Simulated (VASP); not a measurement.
# Ga2O3 (R-3c) in VASP: a series of runs

Aim: see how the results for Ga2O3 move with the level of theory and the settings. Levels: PBE, r2SCAN. Tasks: single point.

All numbers are computed with VASP 6.6.1; they aren't measurements. Logs are shortened: lines on timing, memory, paths and dates and some standing lists are left out, and cuts for length are marked.

## (1) The cell of the first run

Symmetry: R-3c, No. 167, trigonal system. The conventional cell has a = 5.058 Å, b = 5.058 Å, c = 13.623 Å, α = 90.00°, β = 90.00°, γ = 120.00°. Within 2.6 Å of Ga (site symmetry 3) lie 6 O at 1.95 to 2.10 Å. O (site symmetry 2) has 4 Ga at 1.95 to 2.10 Å and 8 O at 2.66 to 2.88 Å within 2.9 Å.

## (2) Single point, PBE

Contents of INCAR:

```
PREC = Accurate ; ENCUT = 1340
EDIFF = 1E-6 ; ISMEAR = -1
SIGMA = 0.02 ; LREAL = F
LASPH = T ; NELM = 120
ALGO = Normal ; ISIF = 2
LWAVE = F ; LCHARG = F
GGA = PE ; NBANDS = 55
GGA_COMPAT = F
```

Contents of KPOINTS:

```
regular mesh
0
Gamma
  6 6 6
```

Contents of POSCAR:

```
Ga2O3
1.0
    2.5287808758      1.4599923194      4.5409449893
   -2.5287808758      1.4599923194      4.5409449893
    0.0000000000     -2.9199846388      4.5409449893
Ga O
4 6
Direct
    0.3558404619      0.3558404619      0.3558404619
    0.1441595381      0.1441595381      0.1441595381
    0.6441595381      0.6441595381      0.6441595381
    0.8558404619      0.8558404619      0.8558404619
    0.5531316629      0.9468683371      0.2500000000
    0.2500000000      0.5531316629      0.9468683371
    0.9468683371      0.2500000000      0.5531316629
    0.4468683371      0.0531316629      0.7500000000
    0.7500000000      0.4468683371      0.0531316629
    0.0531316629      0.7500000000      0.4468683371
```

Potentials or basis: VASP PAW PBE potentials, release 64 (Ga_d, O_h).

Run with:

```bash
> cat potpaw_PBE.64/Ga_d/POTCAR potpaw_PBE.64/O_h/POTCAR > POTCAR
> mpirun -np 1 vasp_std > vasp.out
```

OUTCAR:

```text
PREC = Accurate
   ENCUT = 1340
   EDIFF = 1E-6
   ISMEAR = -1
   LREAL = F
   LASPH = T
   NELM = 120
   ISIF = 2
   GGA = PE

 ion  position               nearest neighbor table
   1  0.356  0.356  0.356-  10 1.95   8 1.95   9 1.95   5 2.10   7 2.10   6 2.10   2 2.88
   2  0.144  0.144  0.144-   9 1.95   8 1.95  10 1.95   5 2.10   7 2.10   6 2.10   1 2.88
   3  0.644  0.644  0.644-   7 1.95   5 1.95   6 1.95   8 2.10   9 2.10  10 2.10   4 2.88
   4  0.856  0.856  0.856-   6 1.95   5 1.95   7 1.95   8 2.10   9 2.10  10 2.10   3 2.88
   5  0.553  0.947  0.250-   3 1.95   4 1.95   1 2.10   2 2.10
   6  0.250  0.553  0.947-   4 1.95   3 1.95   1 2.10   2 2.10
   7  0.947  0.250  0.553-   3 1.95   4 1.95   1 2.10   2 2.10
   8  0.447  0.053  0.750-   1 1.95   2 1.95   3 2.10   4 2.10
   9  0.750  0.447  0.053-   2 1.95   1 1.95   3 2.10   4 2.10
  10  0.053  0.750  0.447-   1 1.95   2 1.95   3 2.10   4 2.10

  LATTYP: Found a trigonal (rhomboedric) cell.
 ALAT       =     5.3987490853
 COS(alpha) =     0.5612005186

  Lattice vectors:

 A1 = (   2.5287808758,   1.4599923194,   4.5409449893)
 A2 = (  -2.5287808758,   1.4599923194,   4.5409449893)
 A3 = (   0.0000000000,  -2.9199846388,   4.5409449893)

Analysis of symmetry for initial positions (statically):
=====================================================================
 Subroutine PRICEL returns:
 Original cell was already a primitive cell.

 Routine SETGRP: Setting up the symmetry group for a
 trigonal (rhombohedral) supercell.

 Subroutine GETGRP returns: Found 12 space group operations
 (whereof  6 operations were pure point group operations)
 out of a pool of 12 trial point group operations.

The static configuration has the point symmetry S_6 .
 The point group associated with its full space group is D_3d.

Analysis of symmetry for dynamics (positions and initial velocities):
=====================================================================
 Subroutine PRICEL returns:
 Original cell was already a primitive cell.

 Routine SETGRP: Setting up the symmetry group for a
 trigonal (rhombohedral) supercell.

 Subroutine GETGRP returns: Found 12 space group operations
 (whereof  6 operations were pure point group operations)
 out of a pool of 12 trial point group operations.

The dynamic configuration has the point symmetry S_6 .
 The point group associated with its full space group is D_3d.

 Subroutine INISYM returns: Found 12 space group operations
 (whereof  6 operations are pure point group operations),
 and found     1 'primitive' translations
[... 119 lines left out ...]
   POTIM  = 0.5000    time-step for ionic-motion
   TEBEG  =    0.0;   TEEND  =   0.0 temperature during run
   PSTRESS=    0.0 pullay stress
   NELECT =      88.0000    total number of electrons
   NUPDOWN=      -1.0000    fix difference up-down
   EMIN   =  10.00;   EMAX   =-10.00  energy-range for DOS
   EFERMI =   0.00;   METHOD = LEGACY
   ISMEAR =    -1;   SIGMA  =   0.02  broadening in eV -4-tet -1-fermi 0-gaus
   EFERMI_NEDOS =   21; number of points for ismear=-14 and -15
   IALGO  =     38    algorithm
   IMIX   =      4    mixing-type and parameters
     AMIX     =   0.40;   BMIX     =  1.00
     AMIX_MAG =   1.60;   BMIX_MAG =  1.00
  volume/ion in A,a.u.               =      10.06        67.88
  Fermi-wavevector in a.u.,A,eV,Ry     =   1.565727  2.958795 33.354685  2.451500
  Thomas-Fermi vector in A             =   2.668160
   LORBIT       =      0    0 simple, 1 ext, 2 COOP (PROOUT), +10 PAW based schemes
   GGA     = PE    functional components
   LHFCALC =     F    Hartree Fock is set to
   AEXX    =    0.0000 exact exchange contribution
   IVDW    =     0    specifies the selected vdW correction
   LEPSILON=     F    determine dielectric tensor
   LRPA    =     F    only Hartree local field effects (RPA)
 non-spin polarized calculation
  energy-cutoff  :     1340.00
  volume of cell :      100.59
 maximum number of plane-waves:     11235
   NGX = 33   NGY = 33   NGZ = 33

 number of electron      88.0000004 magnetization

 Free energy of the ion-electron system (eV)
  ---------------------------------------------------
  ext. energy  EPLUGINS =         0.00000000
  ---------------------------------------------------
  free energy    TOTEN  =       -59.44972918 eV

  energy without entropy =      -59.44972918  energy(sigma->0) =      -59.44972918

 E-fermi :   5.0045     XC(G=0): -11.9673

 val. band max:        4.5602451265   @ k =  -0.1667   0.1667   0.0000
 cond. band min:       6.9574673057   @ k =   0.0000   0.0000   0.0000
 fundamental gap:      2.3972221791
 Fermi energy:         5.0045309657

 k-point     1 :       0.0000    0.0000    0.0000
  band No.  band energies     occupation
      1     -14.1189      2.00000
      2     -12.2600      2.00000
      3     -12.2600      2.00000
      4     -12.2364      2.00000
      5     -12.2177      2.00000
      6     -12.2177      2.00000
[... 1381 lines left out ...]
     54      16.3190      0.00000
     55      16.6231      0.00000

 [... further k-points ...]

------------------------ aborting loop because EDIFF is reached ----------------------------------------

  FORCE on cell =-STRESS in cart. coord.  units (eV):
  Direction    XX          YY          ZZ          XY          YZ          ZX
  --------------------------------------------------------------------------------------
  -------------------------------------------------------------------------------------
  Total        0.4775260      0.4775260      0.4305455      0.0000000     -0.0000000      0.0000000
  in kB        7.6058599      7.6058599      6.8575717      0.0000000     -0.0000000      0.0000000
  external PRESSURE =       7.3564305 kB  Pullay stress =       0.0000000 kB

 VOLUME and BASIS-vectors are now :
 -----------------------------------------------------------------------------
  energy-cutoff  :     1340.00
  volume of cell :      100.59
      direct lattice vectors                 reciprocal lattice vectors
     2.528780876  1.459992319  4.540944989     0.197723735  0.114155852  0.073406160
    -2.528780876  1.459992319  4.540944989    -0.197723735  0.114155852  0.073406160
     0.000000000 -2.919984639  4.540944989     0.000000000 -0.228311703  0.073406160

 POSITION                                       TOTAL-FORCE (eV/Angst)
 -----------------------------------------------------------------------------------
      0.00000      0.00000      4.84756        -0.000000     -0.000000      0.017374
      0.00000      0.00000      1.96386        -0.000000     -0.000000     -0.017374
      0.00000      0.00000      8.77528        -0.000000     -0.000000     -0.017374
      0.00000      0.00000     11.65897        -0.000000     -0.000000      0.017374
     -0.99567      1.45999      7.94665         0.002900     -0.000000     -0.000000
     -0.76655     -1.59227      7.94665        -0.001450      0.002512     -0.000000
      1.76223      0.13228      7.94665        -0.001450     -0.002512     -0.000000
      0.99567     -1.45999      5.67618        -0.002900     -0.000000     -0.000000
      0.76655      1.59227      5.67618         0.001450     -0.002512     -0.000000
     -1.76223     -0.13228      5.67618         0.001450      0.002512     -0.000000
 -----------------------------------------------------------------------------------
    total drift:                                0.000000     -0.000000      0.000000

  FREE ENERGIE OF THE ION-ELECTRON SYSTEM (eV)
  ---------------------------------------------------
  free  energy   TOTEN  =       -59.4497291842 eV

  energy  without entropy=      -59.4497291842  energy(sigma->0) =      -59.44972918
```

stdout:

```text
POSCAR found type information on POSCAR GaO
 POSCAR found :  2 types and      10 ions
 scaLAPACK will be used
 LDA part: xc-table for (Slater+PW92), standard interpolation
 POSCAR, INCAR and KPOINTS ok, starting setup
 FFT: planning ... GRIDC
 FFT: planning ... GRID_SOFT
 FFT: planning ... GRID
 WAVECAR not read
 entering main loop
```

Wall time 11 min (1 thread of Intel Xeon Platinum 8488C (Sapphire Rapids), shared host); peak memory 0.86 GiB.

What came out:

* Free energy: -59.4497 eV
* Pressure: 0.7 GPa
* Largest force: 0.017 eV/Å
* Band gap on the k mesh: 2.40 eV (least direct gap 2.63 eV)

Forces on the atoms (eV/Å):
```
Ga   0.000  0.000  0.017
Ga   0.000  0.000 -0.017
Ga   0.000  0.000 -0.017
Ga   0.000  0.000  0.017
O    0.003  0.000  0.000
O   -0.001  0.003  0.000
O   -0.001 -0.003  0.000
O   -0.003  0.000  0.000
O    0.001 -0.003  0.000
O    0.001  0.003  0.000
```

Levels at points of the mesh, in eV from the valence-band top:
| k point | band 41 | band 42 | band 43 | band 44 | band 45 | band 46 | band 47 | band 48 |
| --- | --- | --- | --- | --- | --- | --- | --- | --- |
| (0.00, 0.00, 0.00) | -0.32 | -0.31 | -0.23 | -0.23 | 2.40 | 6.31 | 6.56 | 8.51 |
| (0.50, 0.00, 0.00) | -0.93 | -0.93 | -0.15 | -0.15 | 6.01 | 6.01 | 6.38 | 6.38 |
| (0.50, 0.50, 0.00) | -0.82 | -0.69 | -0.25 | -0.15 | 6.12 | 6.35 | 7.23 | 7.27 |
| (0.50, 0.50, 0.50) | -0.29 | -0.29 | -0.29 | -0.29 | 5.48 | 5.48 | 7.48 | 7.48 |

A k mesh can miss the band edges.

## (3) Single point, r2SCAN

This run uses another cell than the first one, of 9.64 Å³/atom.

Contents of POSCAR:

```
Ga2O3
1.0
    2.4922622633      1.4389082886      4.4806364985
   -2.4922622633      1.4389082886      4.4806364985
    0.0000000000     -2.8778165772      4.4806364985
Ga O
4 6
Direct
    0.3554263352      0.3554263352      0.3554263352
    0.1445736648      0.1445736648      0.1445736648
    0.6445736648      0.6445736648      0.6445736648
    0.8554263352      0.8554263352      0.8554263352
    0.5536335029      0.9463664971      0.2500000000
    0.2500000000      0.5536335029      0.9463664971
    0.9463664971      0.2500000000      0.5536335029
    0.4463664971      0.0536335029      0.7500000000
    0.7500000000      0.4463664971      0.0536335029
    0.0536335029      0.7500000000      0.4463664971
```

Contents of INCAR.step1:

```
SYSTEM = Ga2O3
PREC = Accurate
ENCUT = 520
ISMEAR = -1
SIGMA = 0.02
LREAL = .False.
LASPH = .True.
NELM = 100
NBANDS = 55
GGA = PE
ALGO = Normal
EDIFF = 1E-4
LWAVE = .True.
LCHARG = .False.
```

Contents of INCAR.step2:

```
SYSTEM = Ga2O3
PREC = Accurate
ENCUT = 520
EDIFF = 1E-6
ISMEAR = -1
SIGMA = 0.02
LREAL = .False.
LASPH = .True.
NELM = 100
ALGO = Normal
ISIF = 2
LWAVE = .False.
LCHARG = .False.
METAGGA = R2SCAN
LMIXTAU = .True.
NBANDS = 55
ISTART = 1
```

Contents of KPOINTS:

```
regular mesh
0
Gamma
  6 6 6
  0 0 0
```

Potentials or basis: VASP PAW PBE potentials, release 64 (Ga_d, O).

Run with:

```bash
> cat potpaw_PBE.64/Ga_d/POTCAR potpaw_PBE.64/O/POTCAR > POTCAR
> cp INCAR.step1 INCAR
> mpirun -np 1 vasp_std > vasp.out
> cp INCAR.step2 INCAR
> mpirun -np 1 vasp_std > vasp.out
```

Wall time 14 min (1 thread of Intel Xeon Platinum 8259CL at 2.50GHz (Skylake/Cascade Lake), shared host); peak memory 0.33 GiB.

Results (log left out):

```
Free energy            : -102.3286 eV
Pressure               : 1.9 GPa
Largest force          : 0.041 eV/Å
Band gap on the k mesh : 3.54 eV (least direct gap 3.80 eV)
```

Forces in eV/Å, atoms in the order of the input:
```
Ga   0.000  0.000 -0.034
Ga   0.000  0.000  0.034
Ga   0.000  0.000  0.034
Ga   0.000  0.000 -0.034
O   -0.041  0.000  0.000
O    0.021 -0.036  0.000
O    0.021  0.036  0.000
O    0.041  0.000  0.000
O   -0.021  0.036  0.000
O   -0.021 -0.036  0.000
```

Stress tensor (GPa, compression positive):
```
2.12 0.00 0.00
0.00 2.12 0.00
0.00 0.00 1.44
```

Levels at points of the mesh, in eV from the valence-band top:
| k point | band 41 | band 42 | band 43 | band 44 | band 45 | band 46 | band 47 | band 48 |
| --- | --- | --- | --- | --- | --- | --- | --- | --- |
| (0.00, 0.00, 0.00) | -0.31 | -0.31 | -0.26 | -0.26 | 3.54 | 7.50 | 7.66 | 9.78 |
| (0.50, 0.00, 0.00) | -1.00 | -1.00 | -0.16 | -0.16 | 7.21 | 7.21 | 7.54 | 7.54 |
| (0.50, 0.50, 0.00) | -0.87 | -0.70 | -0.25 | -0.14 | 7.37 | 7.56 | 8.43 | 8.58 |
| (0.50, 0.50, 0.50) | -0.30 | -0.30 | -0.30 | -0.30 | 6.64 | 6.64 | 8.72 | 8.72 |

Caveat: the PAW data sets were made with another functional, which shifts forces and pressure a little. r2SCAN opens gaps a little over a GGA but as a rule still falls short of measured ones.
